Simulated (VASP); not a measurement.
Write the native input for VASP 6.6.1 that does the following.

```
Task                   : single point
Functional             : r2SCAN
Potentials or basis    : VASP PAW PBE potentials, release 64 (Li_sv, Bi_d, Se)
Cutoff                 : 520 eV
k mesh                 : 8 × 8 × 8
Occupations            : gaussian, width 0.01 eV
Spin                   : no spin polarisation
Dipole correction      : no
Further INCAR settings : ALGO = Normal; EDIFF = 1e-06; NBANDS = 23
```

LiBiSe2:

```
Li Bi Se
1.0
     2.05991    1.18929    6.61340
    -2.05991    1.18929    6.61340
     0.00000   -2.37858    6.61340
Li Bi Se
1 1 2
Direct
  0.00000 0.00000 0.00000
  0.50000 0.50000 0.50000
  0.25433 0.25433 0.25433
  0.74567 0.74567 0.74567
```

One way to write it, as run:

POSCAR

```
LiBiSe2
1.0
    2.0599089268      1.1892889734      6.6134011414
   -2.0599089268      1.1892889734      6.6134011414
    0.0000000000     -2.3785779468      6.6134011414
Li Bi Se
1 1 2
Direct
    1.0000000000      0.0000000000      0.0000000000
    0.5000000000      0.5000000000      0.5000000000
    0.2543314314      0.2543314314      0.2543314314
    0.7456685686      0.7456685686      0.7456685686
```

INCAR.step1

```
ALGO = Normal
EDIFF = 1E-4
ENCUT = 520
GGA = PE
ISMEAR = 0
LASPH = T
LCHARG = F
LREAL = F
LWAVE = T
NBANDS = 23
NELM = 60
PREC = Accurate
SIGMA = 0.01
```

INCAR.step2

```
ALGO = Normal
EDIFF = 1E-6
ENCUT = 520
ISIF = 2
ISMEAR = 0
ISTART = 1
LASPH = T
LCHARG = T
LELF = T
LMIXTAU = T
LREAL = F
LVHAR = T
LWAVE = F
METAGGA = R2SCAN
NBANDS = 23
NELM = 60
PREC = Accurate
SIGMA = 0.01
```

KPOINTS

```
k-points
0
Gamma
  8 8 8
```

Potentials or basis: VASP PAW PBE potentials, release 64 (Li_sv, Bi_d, Se).

Run with:

```bash
$ cat potpaw_PBE.64/Li_sv/POTCAR potpaw_PBE.64/Bi_d/POTCAR potpaw_PBE.64/Se/POTCAR > POTCAR
$ cp INCAR.step1 INCAR
$ mpirun -np 1 vasp_std > vasp.out
$ cp INCAR.step2 INCAR
$ mpirun -np 1 vasp_std > vasp.out
```

It gave:

* Largest force: 0.020 eV/Å
* Band gap on the k mesh: 1.39 eV

Caveat: the PAW data sets were made with another functional, which shifts forces and pressure a little; spin-orbit coupling is left out, which moves the levels of the heavy elements.

Wall time 25 min on 1 thread of Intel(R) Xeon(R) Platinum 8488C (Sapphire Rapids), with other jobs on the host, peak memory 0.53 GiB.
